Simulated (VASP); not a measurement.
# TiO (F-43m) in VASP: a series of runs, part 2 of 2

VASP 6.6.1. Earlier steps stand in the parts before.

## (3) Single point, PBE-based screened hybrid

This run uses another cell than the first one, of 12.10 Å³/atom, 0.804 times its volume.

Contents of POSCAR:

```
TiO
1.0
    0.0000000000      2.2957243690      2.2957243690
    2.2957243690      0.0000000000      2.2957243690
    2.2957243690      2.2957243690      0.0000000000
Ti O
1 1
Direct
    0.0000000000      0.0000000000      0.0000000000
    0.2500000000      0.2500000000      0.2500000000
```

Contents of INCAR.step1:

```
PREC = Accurate
ENCUT = 520
EDIFF = 1E-5
ISMEAR = -1
SIGMA = 0.05
LREAL = False
LASPH = True
NELM = 60
ALGO = Normal
ISIF = 2
LWAVE = True
LCHARG = False
GGA = PE
NBANDS = 16
```

Contents of INCAR.step2:

```
PREC = Accurate
ENCUT = 520
EDIFF = 1E-6
ISMEAR = -1
SIGMA = 0.05
LREAL = False
LASPH = True
NELM = 60
ALGO = Normal
ISIF = 2
LWAVE = False
LCHARG = False
GGA = PE
LHFCALC = True
AEXX = 0.25
HFSCREEN = 0.3
PRECFOCK = Normal
ISTART = 1
NBANDS = 16
```

Contents of KPOINTS:

```
Automatic mesh
0
Gamma
  5 5 5
```

Potentials or basis: VASP PAW PBE potentials, release 64 (Ti_sv, O).

Command:

```
> cat potpaw_PBE.64/Ti_sv/POTCAR potpaw_PBE.64/O/POTCAR > POTCAR
> cp INCAR.step1 INCAR
> mpirun -np 1 vasp_std > vasp.out
> cp INCAR.step2 INCAR
> mpirun -np 1 vasp_std > vasp.out
```

OUTCAR:

```text
PREC = Accurate
   ENCUT = 520
   EDIFF = 1E-6
   ISMEAR = -1
   LREAL = False
   LASPH = True
   NELM = 60
   ISIF = 2
   GGA = PE
   LHFCALC = True
   AEXX = 0.25
   HFSCREEN = 0.3
   PRECFOCK = Normal
   ISTART = 1

 ion  position               nearest neighbor table
   1  0.000  0.000  0.000-   2 1.99   2 1.99   2 1.99   2 1.99
   2  0.250  0.250  0.250-   1 1.99   1 1.99   1 1.99   1 1.99

  LATTYP: Found a face centered cubic cell.
[... 369 lines left out ...]
     16      20.6470      0.00000

------------------------ aborting loop because EDIFF is reached ----------------------------------------

  FORCE on cell =-STRESS in cart. coord.  units (eV):
  Direction    XX          YY          ZZ          XY          YZ          ZX
  --------------------------------------------------------------------------------------
  -------------------------------------------------------------------------------------
  Total        0.0760288      0.0760288      0.0760288      0.0000000     -0.0000000      0.0000000
  in kB        5.0338437      5.0338437      5.0338437      0.0000000     -0.0000000      0.0000000
  external PRESSURE =       5.0338437 kB  Pullay stress =       0.0000000 kB

 VOLUME and BASIS-vectors are now :
 -----------------------------------------------------------------------------
  energy-cutoff  :      520.00
  volume of cell :       24.20
      direct lattice vectors                 reciprocal lattice vectors
     0.000000000  2.295724369  2.295724369    -0.217796181  0.217796181  0.217796181
     2.295724369  0.000000000  2.295724369     0.217796181 -0.217796181  0.217796181
     2.295724369  2.295724369  0.000000000     0.217796181  0.217796181 -0.217796181

 POSITION                                       TOTAL-FORCE (eV/Angst)
 -----------------------------------------------------------------------------------
      0.00000      0.00000      0.00000         0.000000      0.000000     -0.000000
      1.14786      1.14786      1.14786        -0.000000     -0.000000      0.000000
 -----------------------------------------------------------------------------------
    total drift:                               -0.000004     -0.000003      0.000002

  FREE ENERGIE OF THE ION-ELECTRON SYSTEM (eV)
  ---------------------------------------------------
  free  energy   TOTEN  =       -20.3022190653 eV

  energy  without entropy=      -20.2756959237  energy(sigma->0) =      -20.28895749
```

OUTCAR.step1:

```text
PREC = Accurate
   ENCUT = 520
   EDIFF = 1E-5
   ISMEAR = -1
   LREAL = False
[... 394 lines left out ...]
      0.00000      0.00000      0.00000         0.000000      0.000000      0.000000
      1.14786      1.14786      1.14786        -0.000000     -0.000000     -0.000000
 -----------------------------------------------------------------------------------
    total drift:                                0.000000      0.000000      0.000000

  FREE ENERGIE OF THE ION-ELECTRON SYSTEM (eV)
  ---------------------------------------------------
  free  energy   TOTEN  =       -17.1834084967 eV

  energy  without entropy=      -17.1647098280  energy(sigma->0) =      -17.17405916
```

OSZICAR.step1:

```text
N       E                     dE             d eps       ncg     rms          rms(c)
DAV:   1     0.160814468534E+03    0.16081E+03   -0.96199E+03   320   0.131E+03
DAV:   2    -0.964052137591E+01   -0.17045E+03   -0.16258E+03   368   0.356E+02
DAV:   3    -0.208780294776E+02   -0.11238E+02   -0.11081E+02   376   0.950E+01
DAV:   4    -0.211792076505E+02   -0.30118E+00   -0.30093E+00   432   0.150E+01
DAV:   5    -0.211882275003E+02   -0.90198E-02   -0.90198E-02   376   0.228E+00    0.161E+01
DAV:   6    -0.177946914435E+02    0.33935E+01   -0.23251E+01   416   0.570E+01    0.755E+00
DAV:   7    -0.171989830129E+02    0.59571E+00   -0.22996E+00   416   0.193E+01    0.427E+00
DAV:   8    -0.171893842655E+02    0.95987E-02   -0.16971E-01   424   0.458E+00    0.782E-01
DAV:   9    -0.171829366665E+02    0.64476E-02   -0.29252E-02   400   0.226E+00    0.175E-01
DAV:  10    -0.171836510206E+02   -0.71435E-03   -0.11413E-03   328   0.381E-01    0.203E-01
DAV:  11    -0.171834046930E+02    0.24633E-03   -0.28698E-04   424   0.238E-01    0.161E-02
DAV:  12    -0.171834084967E+02   -0.38037E-05   -0.22774E-05   312   0.537E-02
   1 F= -.17183408E+02 E0= -.17174059E+02  d E =-.186987E-01
```

Wall time 13 min (1 thread of AMD EPYC 7R13 (Zen 3), shared host); peak memory 0.22 GiB.

What came out:

* Free energy: -20.3022 eV
* Pressure: 0.5 GPa
* Band gap on the k mesh: zero (band 9 reaches 9.30 eV, above the bottom of band 10 at 9.20 eV)

Levels at points of the mesh, in eV from the Fermi level:
```tsv
k point	band 6	band 7	band 8	band 9	band 10	band 11	band 12	band 13
(0.00, 0.00, 0.00)	-8.76	-8.76	-8.76	-1.50	0.80	0.80	3.60	3.60
```

Caveat: the k points lie up to 0.47 Å⁻¹ apart; the PAW data sets were made with another functional, which shifts forces and pressure a little; semilocal functionals often make such compounds metallic where correlation or magnetic order opens a gap, which also shifts bond lengths.
